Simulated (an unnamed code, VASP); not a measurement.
Two plane-wave programs on Ga2Sb2CO

```xyz
6
Lattice="4.3344 0.0000 0.0000 -2.1672 3.7537 0.0000 0.0000 0.0000 23.3197" Properties=species:S:1:pos:R:3 pbc="T T T"
Sb    0.0000    0.0000    4.0000
Sb    0.0000    2.5025    7.6992
Ga    0.0000    2.5025    4.8848
Ga    2.1672    1.2512    8.4697
O     0.7224    3.7537   12.1697
C     0.7224    3.7537   13.3197
```

Alike in both runs: task single point; functional PBE; dispersion D3(BJ); k mesh 6 × 6 × 1; occupations gaussian, width 0.1 eV; no spin polarisation.

```csv
,VASP,unnamed code
version,VASP 6.6.1,unnamed code
potentials or method,"VASP PAW PBE potentials, release 64 (Sb, Ga_d, O, C)","scalar-relativistic, plane waves, PAW"
plane-wave cutoff (eV),520,420
valence electrons in the cell,46,66
```

The unnamed code gave:

```
gap on the k mesh at the Fermi level (eV) : 0.04
least direct gap on the mesh (eV)         : 0.14
rms of the force components (eV/Å)        : 0.508
```

Question: Which values does VASP return?

Answer: gap on the k mesh at the Fermi level (eV): 0.05; least direct gap on the mesh (eV): 0.14; rms of the force components (eV/Å): 0.240.

One of these differences is far larger than is usual between the two programs; its cause wasn't traced. VASP's potentials hold 46 valence electrons a cell and the unnamed code's 66, so a difference there can come from the potentials and not from the codes.

Spin-orbit coupling is off throughout. Noted on VASP's run: the standard files for N, O and F lose accuracy on very short bonds.

Cost of the runs:

|  | VASP | unnamed code |
| --- | --- | --- |
| wall time | not given | 31 s |
| run on | 1 core | 1 thread |
| processor | Intel Xeon 6975P-C (Granite Rapids) | Arm Neoverse V2 |
| launch command | `mpirun -np 1 vasp_std > vasp.out` | `dft run input.yaml --threads 1 --pin off --max-ram 3072MiB --backend cpu --events-out ev --progress --plain --runs-dir out` |

Each time is that of a single run on a host shared with other jobs, which can slow it. A run may also have computed things that aren't shown. The unnamed code was a development build.
